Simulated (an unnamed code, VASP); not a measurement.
## One calculation of NaBe6Hg, two programs

INCAR

```
PREC = Accurate
ENCUT = 600
EDIFF = 1E-7
ISMEAR = 0
SIGMA = 0.1
LREAL = False
LASPH = True
NELM = 100
ALGO = Normal
ISIF = 3
LWAVE = False
LCHARG = False
GGA = PE
IBRION = 2
NSW = 100
EDIFFG = -0.01
```

File KPOINTS:

```
regular mesh
0
Gamma
  8 8 8
```

File POSCAR:

```
NaBe6Hg
1.0
    0.0000000000      4.7236009908      4.7236009908
    4.7236009908      0.0000000000      4.7236009908
    4.7236009908      4.7236009908      0.0000000000
Na Be Hg
1 6 1
Direct
    0.0000000000      0.0000000000      0.0000000000
    0.7407257373      0.7407257373      0.2592742627
    0.7407257373      0.2592742627      0.7407257373
    0.2592742627      0.2592742627      0.7407257373
    0.2592742627      0.7407257373      0.7407257373
    0.7407257373      0.2592742627      0.2592742627
    0.2592742627      0.7407257373      0.2592742627
    0.5000000000      0.5000000000      0.5000000000
```

Input for the unnamed code:

```yaml
crystal:
  lattice:
    - [0.0, 4.7236009908, 4.7236009908]
    - [4.7236009908, 0.0, 4.7236009908]
    - [4.7236009908, 4.7236009908, 0.0]
  atoms:
    - { symbol: Na, position: [0.0, 0.0, 0.0] }
    - { symbol: Be, position: [0.7407257373, 0.7407257373, 0.2592742627] }
    - { symbol: Be, position: [0.7407257373, 0.2592742627, 0.7407257373] }
    - { symbol: Be, position: [0.2592742627, 0.2592742627, 0.7407257373] }
    - { symbol: Be, position: [0.2592742627, 0.7407257373, 0.7407257373] }
    - { symbol: Be, position: [0.7407257373, 0.2592742627, 0.2592742627] }
    - { symbol: Be, position: [0.2592742627, 0.7407257373, 0.2592742627] }
    - { symbol: Hg, position: [0.5, 0.5, 0.5] }
basis:
  ecutwfc: 420
kpoints:
  mp_grid: { grid: [8, 8, 8] }
hamiltonian:
  xc: pbe
scf:
  occupations: { method: gaussian, width: 0.1 }
output:
  forces: true
  stress: true
  eigenvalues: true
relax:
  adjacent_minimum: "off"
  f_tol: 0.01
  max_steps: 80
  cell: { stress_tol: 0.05 }
```

Change from the starting cell: species swapped into the CaSnF6 type (Fm-3m, No. 225).

Alike in both runs: task relaxation of cell and atoms; functional PBE; k mesh 8 × 8 × 8; occupations gaussian, width 0.1 eV; no spin polarisation.

|  | VASP | unnamed code |
| --- | --- | --- |
| version | VASP 6.6.1 | unnamed code |
| potentials or method | VASP PAW PBE potentials, release 64 (Na_pv, Be, Hg) | scalar-relativistic, plane waves, PAW |
| plane-wave cutoff (eV) | 600 | 420 |
| valence electrons in the cell | 31 | 41 |

|  | VASP | unnamed code | unnamed code less VASP |
| --- | --- | --- | --- |
| gap on the k mesh at the Fermi level, each at its own relaxed structure (eV) | none | none | - |
| relaxed volume (Å³/atom) | 26.34 | 26.36 | +0.016 |
| relaxed length of the cell vector where the two differ most in proportion (Å) | 6.679 | 6.681 | +0.0013 |

A gap of «none» marks a metal or a gap that the smearing closes. VASP's potentials hold 31 valence electrons a cell and the unnamed code's 41, so a difference there can come from the potentials and not from the codes.

Spin-orbit coupling is off throughout.

Time and hardware:

|  | unnamed code | VASP |
| --- | --- | --- |
| wall time | 31 s | not given |
| run on | 1 thread | 1 core |
| processor | Intel Xeon Platinum 8259CL (Skylake/Cascade Lake) | Intel Xeon 6975P-C (Granite Rapids) |
| launch command | `dft run input.yaml --threads 1 --pin off --max-ram 2048MiB --backend cpu --events-out ev --progress --plain --runs-dir out` | `mpirun -np 1 vasp_std > vasp.out` |

Each run was timed once on a host shared with other jobs, which can slow it. The unnamed code's time covers its whole relaxation, of 3 steps. The unnamed code was a development build. These times show the scale of the cost.
